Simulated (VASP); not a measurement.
# HfN (Fm-3m) in VASP: vibrations by perturbation theory with PBEsol

Aim: the vibrations by perturbation theory of HfN with PBEsol.

Program: VASP 6.6.1. These are calculated values, not measurements. Logs are shortened: lines on timing, memory, paths and dates and some standing lists are left out, and cuts for length are marked.

### Step 1. The cell of the first run

The structure is cubic, space group Fm-3m (No. 225). The conventional cell has a = 4.501 Å, b = 4.501 Å, c = 4.501 Å, α = 90.00°, β = 90.00°, γ = 90.00°. Hf (site symmetry m-3m) has 6 N at 2.25 Å within 3.0 Å. Within 3.0 Å of N (site symmetry m-3m) lie 6 Hf at 2.25 Å.

### Step 2. Vibrations by perturbation theory, PBEsol

File INCAR:

```
SYSTEM = HfN
PREC = Accurate
ENCUT = 600
EDIFF = 1E-8
ISMEAR = 0
SIGMA = 0.15
LREAL = .False.
LASPH = .True.
NELM = 120
ALGO = Normal
ISIF = 2
LWAVE = .False.
LCHARG = .False.
GGA = PS
NBANDS = 14
IBRION = 8
NSW = 1
GGA_COMPAT = .False.
```

File KPOINTS:

```
regular mesh
0
Gamma
  15 15 15
  0 0 0
```

File POSCAR:

```
HfN
1.0
    0.0000000000      2.2503965621      2.2503965621
    2.2503965621      0.0000000000      2.2503965621
    2.2503965621      2.2503965621      0.0000000000
Hf N
1 1
Direct
    0.5000000000      0.5000000000      0.5000000000
    0.0000000000      0.0000000000      0.0000000000
```

Potentials or basis: VASP PAW PBE potentials, release 64 (Hf_pv, N).

The run is started by

```
> cat potpaw_PBE.64/Hf_pv/POTCAR potpaw_PBE.64/N/POTCAR > POTCAR
> mpirun -np 1 vasp_std > vasp.out
```

OUTCAR:

```text
SYSTEM = HfN
   PREC = Accurate
   ENCUT = 600
   EDIFF = 1E-8
   ISMEAR = 0
   LREAL = .False.
   LASPH = .True.
   NELM = 120
   ISIF = 2
   GGA = PS
   IBRION = 8
   NSW = 1

 ion  position               nearest neighbor table
   1  0.500  0.500  0.500-   2 2.25   2 2.25   2 2.25   2 2.25   2 2.25   2 2.25
   2  0.000  0.000  0.000-   1 2.25   1 2.25   1 2.25   1 2.25   1 2.25   1 2.25

  LATTYP: Found a face centered cubic cell.
 ALAT       =     4.5007931242

  Lattice vectors:

 A1 = (   0.0000000000,   2.2503965621,   2.2503965621)
 A2 = (   2.2503965621,   0.0000000000,   2.2503965621)
 A3 = (   2.2503965621,   2.2503965621,   0.0000000000)

Analysis of symmetry for initial positions (statically):
=====================================================================
 Subroutine PRICEL returns:
 Original cell was already a primitive cell.

 Routine SETGRP: Setting up the symmetry group for a
 face centered cubic supercell.

 Subroutine GETGRP returns: Found 48 space group operations
 (whereof 48 operations were pure point group operations)
 out of a pool of 48 trial point group operations.

The static configuration has the point symmetry O_h .

Analysis of symmetry for dynamics (positions and initial velocities):
=====================================================================
 Subroutine PRICEL returns:
 Original cell was already a primitive cell.

 Routine SETGRP: Setting up the symmetry group for a
 face centered cubic supercell.

 Subroutine GETGRP returns: Found 48 space group operations
 (whereof 48 operations were pure point group operations)
 out of a pool of 48 trial point group operations.

The dynamic configuration has the point symmetry O_h .

 Subroutine INISYM returns: Found 48 space group operations
 (whereof 48 operations are pure point group operations),
 and found     1 'primitive' translations

----------------------------------------------------------------------------------------

                                     Primitive cell

  volume of cell :      22.7933

  direct lattice vectors                    reciprocal lattice vectors
     0.000000000  2.250396562  2.250396562    -0.222183062  0.222183062  0.222183062
     2.250396562  0.000000000  2.250396562     0.222183062 -0.222183062  0.222183062
     2.250396562  2.250396562  0.000000000     0.222183062  0.222183062 -0.222183062

  length of vectors
     3.182541339  3.182541339  3.182541339     0.384832353  0.384832353  0.384832353

  position of ions in fractional coordinates (direct lattice)
     0.500000000  0.500000000  0.500000000
     0.000000000  0.000000000  0.000000000

  ion indices of the primitive-cell ions
   primitive index   ion index
                 1           1
                 2           2

----------------------------------------------------------------------------------------

 KPOINTS: regular mesh

Automatic generation of k-mesh.
 Grid dimensions read from file:
 generate k-points for:   15   15   15

 Generating k-lattice:

  Cartesian coordinates                     Fractional coordinates (reciprocal lattice)
    -0.014812204  0.014812204  0.014812204     0.066666667  0.000000000  0.000000000
     0.014812204 -0.014812204  0.014812204     0.000000000  0.066666667  0.000000000
     0.014812204  0.014812204 -0.014812204     0.000000000  0.000000000  0.066666667

  Length of vectors
     0.025655490  0.025655490  0.025655490

  Shift w.r.t. Gamma in fractional coordinates (k-lattice)
     0.000000000  0.000000000  0.000000000
[... 85 lines left out ...]
  volume of cell :       22.79
 maximum number of plane-waves:       775
 NGX is ok and might be reduce to    28

--------------------------------------- Ionic step        1  -------------------------------------------

 number of electron      15.0000002 magnetization

 Free energy of the ion-electron system (eV)
  ---------------------------------------------------
  ext. energy  EPLUGINS =         0.00000000
  ---------------------------------------------------
  free energy    TOTEN  =       -22.99796077 eV

  energy without entropy =      -22.99127800  energy(sigma->0) =      -22.99461939

 E-fermi :   8.3025     XC(G=0): -12.9540

 val. band max:        8.2799884748   @ k =   0.2667   0.0667   0.0000
 cond. band min:       8.3345186070   @ k =  -0.1333   0.0667   0.0000
 fundamental gap:      0.0545301322
 Fermi energy:         8.3024897875

 k-point     1 :       0.0000    0.0000    0.0000
  band No.  band energies     occupation
      1     -22.7136      2.00000
      2     -22.7136      2.00000
      3     -22.7136      2.00000
      4      -9.2077      2.00000
      5       5.3018      2.00000
      6       5.3018      2.00000
      7       5.3018      2.00000
      8       7.9232      1.99965
      9       7.9232      1.99965
     10       7.9232      1.99965
     11      10.2221      0.00000
     12      10.2723      0.00000
     13      10.2723      0.00000
     14      17.8669      0.00000
[... 377 lines left out ...]
      1     -23.0078      2.00000
      2     -22.7945      2.00000
      3     -22.7843      2.00000
      4      -8.4107      2.00000
      5       2.3544      2.00000
      6       4.3411      2.00000
      7       4.4705      2.00000
      8       6.9756      2.00000
      9       9.8873      0.00000
     10       9.9306      0.00000
     11      11.0818      0.00000
     12      11.1521      0.00000
     13      14.5205      0.00000
     14      20.6119      0.00000

 [... further k-points ...]

------------------------ aborting loop because EDIFF is reached ----------------------------------------

  FORCE on cell =-STRESS in cart. coord.  units (eV):
  Direction    XX          YY          ZZ          XY          YZ          ZX
  --------------------------------------------------------------------------------------
  -------------------------------------------------------------------------------------
  Total       -0.3030724     -0.3030724     -0.3030724      0.0000000      0.0000000     -0.0000000
  in kB      -21.3034437    -21.3034437    -21.3034437      0.0000000      0.0000000     -0.0000000
  external PRESSURE =     -21.3034437 kB  Pullay stress =       0.0000000 kB

 VOLUME and BASIS-vectors are now :
 -----------------------------------------------------------------------------
  energy-cutoff  :      600.00
  volume of cell :       22.79
      direct lattice vectors                 reciprocal lattice vectors
     0.000000000  2.250396562  2.250396562    -0.222183062  0.222183062  0.222183062
     2.250396562  0.000000000  2.250396562     0.222183062 -0.222183062  0.222183062
     2.250396562  2.250396562  0.000000000     0.222183062  0.222183062 -0.222183062

 POSITION                                       TOTAL-FORCE (eV/Angst)
 -----------------------------------------------------------------------------------
      2.25040      2.25040      2.25040         0.000000      0.000000     -0.000000
      0.00000      0.00000      0.00000        -0.000000     -0.000000      0.000000
 -----------------------------------------------------------------------------------
    total drift:                                0.000000      0.000000      0.000000

  FREE ENERGIE OF THE ION-ELECTRON SYSTEM (eV)
  ---------------------------------------------------
  free  energy   TOTEN  =       -22.9979607723 eV

  energy  without entropy=      -22.9912779989  energy(sigma->0) =      -22.99461939

[... ionic steps 2 to 3 ...]

--------------------------------------- Ionic step        4  -------------------------------------------

------------------------ aborting loop because EDIFF is reached ----------------------------------------

[... ionic steps 5 to 6 ...]

--------------------------------------- Ionic step        7  -------------------------------------------

 Free energy of the ion-electron system (eV)
  ---------------------------------------------------
  ---------------------------------------------------
  free energy    TOTEN  =        -0.23196383 eV

  energy without entropy =       -0.23196383

------------------------ aborting loop because EDIFF is reached ----------------------------------------

 INTERNAL STRAIN TENSOR  FOR ION    2  DIRECTION 1   (eV/Angst):
 -----------------------------------------------------------------------------
    -0.01890  0.00000  0.00000
    -0.00000  0.00766 -0.00000
     0.00000 -0.00000  0.00766

 INTERNAL STRAIN TENSOR FOR ION    2 for displacements in x,y,z  (eV/Angst):
          X           Y           Z          XY          YZ          ZX
  --------------------------------------------------------------------------------
  x     0.00000     0.00000     0.00000     0.00000     0.00000     0.00000
  y     0.00000     0.00000     0.00000     0.00000     0.00000     0.00000
  z     0.00000     0.00000     0.00000     0.00000     0.00000     0.00000

 SECOND DERIVATIVES (NOT SYMMETRIZED)
 ------------------------------------
               1X          1Y          1Z          2X          2Y          2Z
  1X   -12.162669    0.000000    0.000000   12.162669    0.000000    0.000000
  1Y     0.000000  -12.162669    0.000000    0.000000   12.162669    0.000000
  1Z     0.000000    0.000000  -12.162669    0.000000    0.000000   12.162669
  2X    12.158023    0.000000    0.000000  -12.158023    0.000000    0.000000
  2Y     0.000000   12.158023    0.000000    0.000000  -12.158023    0.000000
  2Z     0.000000    0.000000   12.158023    0.000000    0.000000  -12.158023

 Eigenvectors and eigenvalues of the dynamical matrix
 ----------------------------------------------------

   1 f  =   15.128887 THz    95.057603 2PiTHz  504.645364 cm-1    62.568023 meV
             X         Y         Z           dx          dy          dz
      2.250397  2.250397  2.250397     0.050180    0.265035   -0.000000
      0.000000  0.000000  0.000000    -0.179134   -0.946123   -0.000000
[... 21 lines left out ...]
   6 f/i=    0.000751 THz     0.004716 2PiTHz    0.025037 cm-1     0.003104 meV
             X         Y         Z           dx          dy          dz
      2.250397  2.250397  2.250397     0.001548   -0.074895    0.960014
      0.000000  0.000000  0.000000     0.000434   -0.020980    0.268926

--------------------------------------------------------------------------------------------------------

 ELASTIC MODULI CONTR FROM IONIC RELAXATION (kBar)
 Direction    XX          YY          ZZ          XY          YZ          ZX
 --------------------------------------------------------------------------------
 XX           0.0000      0.0000      0.0000      0.0000      0.0000      0.0000
 YY           0.0000      0.0000      0.0000      0.0000      0.0000      0.0000
 ZZ           0.0000      0.0000      0.0000      0.0000      0.0000      0.0000
 XY           0.0000      0.0000      0.0000      0.0000      0.0000      0.0000
 YZ           0.0000      0.0000      0.0000      0.0000      0.0000      0.0000
 ZX           0.0000      0.0000      0.0000      0.0000      0.0000      0.0000
 --------------------------------------------------------------------------------
```

Run time: 5.7 min. Hardware: 1 thread of Intel Xeon 8481C, shared host; peak memory 0.41 GiB.

Results:

- Highest phonon frequency at Γ: 505 cm⁻¹

Phonon frequencies in cm⁻¹ (negative: imaginary):
| q point | frequencies |
| --- | --- |
| (0.000, 0.000, 0.000) | 0 0 0 505 505 505 |

Caveat: the cell stands under pressure or tension, which shifts response properties; the PAW data sets were made with another functional, which shifts forces and pressure a little; spin-orbit coupling is left out, which moves the levels of the heavy elements.
